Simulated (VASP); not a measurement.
# ZnS (F-43m) in VASP: further runs, part 2 of 2

VASP 6.6.1.

**3. Single point, PBE (21.37 Å³/atom)**

This run uses another cell than the first one, of 21.37 Å³/atom.

File INCAR:

```
PREC     = Accurate       # precision mode
ENCUT    = 500            # plane-wave cutoff, eV
EDIFF    = 1E-6           # SCF threshold, eV
ISMEAR   = 0              # smearing method
SIGMA    = 0.02           # smearing width, eV
LREAL    = False          # projectors in reciprocal space
LASPH    = True           # aspherical terms in the spheres
NELM     = 120            # most SCF steps
ALGO     = Normal         # electronic algorithm
ISIF     = 2              # what is computed and relaxed
LWAVE    = False          # write WAVECAR
LCHARG   = False          # write CHGCAR
GGA      = PE             # functional
NBANDS   = 16             # bands
GGA_COMPAT= False
```

File KPOINTS:

```
regular mesh
0
Gamma
  10 10 10
```

File POSCAR:

```
ZnS
1.0
    0.0000000000      2.7751802445      2.7751802445
    2.7751802445      0.0000000000      2.7751802445
    2.7751802445      2.7751802445      0.0000000000
Zn S
1 1
Direct
    0.2500000000      0.2500000000      0.2500000000
    0.0000000000      0.0000000000      0.0000000000
```

Potentials or basis: VASP PAW PBE potentials, release 64 (Zn, S).

Launch:

```console
$ cat potpaw_PBE.64/Zn/POTCAR potpaw_PBE.64/S/POTCAR > POTCAR
$ mpirun -np 1 vasp_std > vasp.out
```

OUTCAR:

```text
PREC = Accurate
   ENCUT = 500
   EDIFF = 1E-6
   ISMEAR = 0
   LREAL = False
   LASPH = True
   NELM = 120
   ISIF = 2
   GGA = PE

 ion  position               nearest neighbor table
   1  0.250  0.250  0.250-   2 2.40   2 2.40   2 2.40   2 2.40
   2  0.000  0.000  0.000-   1 2.40   1 2.40   1 2.40   1 2.40

  LATTYP: Found a face centered cubic cell.
 ALAT       =     5.5503604890

  Lattice vectors:

 A1 = (   0.0000000000,   2.7751802445,   2.7751802445)
 A2 = (   2.7751802445,   0.0000000000,   2.7751802445)
 A3 = (   2.7751802445,   2.7751802445,   0.0000000000)

Analysis of symmetry for initial positions (statically):
=====================================================================
 Subroutine PRICEL returns:
 Original cell was already a primitive cell.

 Routine SETGRP: Setting up the symmetry group for a
 face centered cubic supercell.

 Subroutine GETGRP returns: Found 24 space group operations
 (whereof 24 operations were pure point group operations)
 out of a pool of 48 trial point group operations.

The static configuration has the point symmetry T_d .

Analysis of symmetry for dynamics (positions and initial velocities):
[... 160 lines left out ...]
 E-fermi :   1.5271     XC(G=0):  -9.2580

 val. band max:        1.3946117648   @ k =   0.0000   0.0000   0.0000
 cond. band min:       3.1651530364   @ k =   0.0000   0.0000   0.0000
 fundamental gap:      1.7705412716
 Fermi energy:         1.5271492965

 k-point     1 :       0.0000    0.0000    0.0000
  band No.  band energies     occupation
      1     -11.2203      2.00000
      2      -4.6614      2.00000
      3      -4.6614      2.00000
      4      -4.6614      2.00000
      5      -4.2533      2.00000
      6      -4.2533      2.00000
[... 433 lines left out ...]
      3      -4.4572      2.00000
      4      -4.4466      2.00000
      5      -4.2229      2.00000
      6      -4.2076      2.00000
[... 8 lines left out ...]
     15      14.6060      0.00000
     16      16.6915      0.00000

 [... further k-points ...]

------------------------ aborting loop because EDIFF is reached ----------------------------------------

  FORCE on cell =-STRESS in cart. coord.  units (eV):
  Direction    XX          YY          ZZ          XY          YZ          ZX
  --------------------------------------------------------------------------------------
  -------------------------------------------------------------------------------------
  Total       -0.9236873     -0.9236873     -0.9236873      0.0000000      0.0000000     -0.0000000
  in kB      -34.6203923    -34.6203923    -34.6203923      0.0000000      0.0000000     -0.0000000
  external PRESSURE =     -34.6203923 kB  Pullay stress =       0.0000000 kB

 VOLUME and BASIS-vectors are now :
 -----------------------------------------------------------------------------
  energy-cutoff  :      500.00
  volume of cell :       42.75
      direct lattice vectors                 reciprocal lattice vectors
     0.000000000  2.775180245  2.775180245    -0.180168478  0.180168478  0.180168478
     2.775180245  0.000000000  2.775180245     0.180168478 -0.180168478  0.180168478
     2.775180245  2.775180245  0.000000000     0.180168478  0.180168478 -0.180168478

 POSITION                                       TOTAL-FORCE (eV/Angst)
 -----------------------------------------------------------------------------------
      1.38759      1.38759      1.38759        -0.000000     -0.000000     -0.000000
      0.00000      0.00000      0.00000         0.000000      0.000000      0.000000
 -----------------------------------------------------------------------------------
    total drift:                                0.000000      0.000000     -0.000000

  FREE ENERGIE OF THE ION-ELECTRON SYSTEM (eV)
  ---------------------------------------------------
  free  energy   TOTEN  =        -6.8264645239 eV

  energy  without entropy=       -6.8264645239  energy(sigma->0) =       -6.82646452
```

OSZICAR:

```text
N       E                     dE             d eps       ncg     rms          rms(c)
DAV:   1     0.802181535555E+02    0.80218E+02   -0.82580E+03  1504   0.125E+03
DAV:   2    -0.195849688443E+01   -0.82177E+02   -0.76462E+02  1696   0.248E+02
DAV:   3    -0.720493779891E+01   -0.52464E+01   -0.52188E+01  1848   0.594E+01
DAV:   4    -0.725681911101E+01   -0.51881E-01   -0.51865E-01  1888   0.626E+00
DAV:   5    -0.725737344154E+01   -0.55433E-03   -0.55432E-03  1872   0.612E-01    0.594E+00
DAV:   6    -0.684441019574E+01    0.41296E+00   -0.74425E-01  2288   0.288E+01    0.470E+00
DAV:   7    -0.682672367586E+01    0.17687E-01   -0.22547E-01  1744   0.415E+00    0.247E+00
DAV:   8    -0.682596490554E+01    0.75877E-03   -0.46985E-03  1824   0.664E-01    0.626E-01
DAV:   9    -0.682628506731E+01   -0.32016E-03   -0.10966E-03  1792   0.267E-01    0.108E-01
DAV:  10    -0.682646320648E+01   -0.17814E-03   -0.18157E-04  1864   0.154E-01    0.530E-02
DAV:  11    -0.682646284708E+01    0.35939E-06   -0.40204E-05  1832   0.109E-01    0.616E-03
DAV:  12    -0.682646439179E+01   -0.15447E-05   -0.37908E-06  1960   0.229E-02    0.490E-03
DAV:  13    -0.682646452394E+01   -0.13216E-06   -0.65935E-07  1504   0.105E-02
   1 F= -.68264645E+01 E0= -.68264645E+01  d E =-.286612E-23
```

stdout:

```text
POSCAR found type information on POSCAR ZnS
 POSCAR found :  2 types and       2 ions
 scaLAPACK will be used
 LDA part: xc-table for (Slater+PW92), standard interpolation
 POSCAR, INCAR and KPOINTS ok, starting setup
 FFT: planning ... GRIDC
 FFT: planning ... GRID_SOFT
 FFT: planning ... GRID
 WAVECAR not read
 entering main loop
```

Run time: 30 s. Hardware: 1 thread of Intel Xeon 8481C, shared host; peak memory 0.18 GiB.

What came out:

```
Free energy            : -6.8265 eV
Pressure               : -3.5 GPa
Band gap on the k mesh : 1.77 eV
```

Levels at points of the mesh, in eV from the valence-band top:
| k point | band 6 | band 7 | band 8 | band 9 | band 10 | band 11 | band 12 | band 13 |
| --- | --- | --- | --- | --- | --- | --- | --- | --- |
| (0.00, 0.00, 0.00) | -5.65 | 0.00 | 0.00 | 0.00 | 1.77 | 6.44 | 6.44 | 6.44 |
| (0.50, 0.00, 0.00) | -5.47 | -4.78 | -0.76 | -0.76 | 3.14 | 6.96 | 6.96 | 8.56 |
| (0.50, 0.50, 0.00) | -5.46 | -4.25 | -1.94 | -1.94 | 3.58 | 4.05 | 10.44 | 11.43 |

Caveat: the cell stands under tension. A hybrid or GW would open this gap; PBE tends to underestimate it.

**4. Comparison with measurements**

Step 2. Measured gap of ZnS: 3.85 eV (direct; 19 K; quoted in “Electronic, vibrational, and thermodynamic properties of ZnS (zincblende and rocksalt structure)”, 2009, arxiv:0911.5022). This calculation gives 2.02 eV (-1.83 eV). The value is that of PBE, without temperature or zero-point motion. Semilocal functionals fall short of measured gaps as a rule.
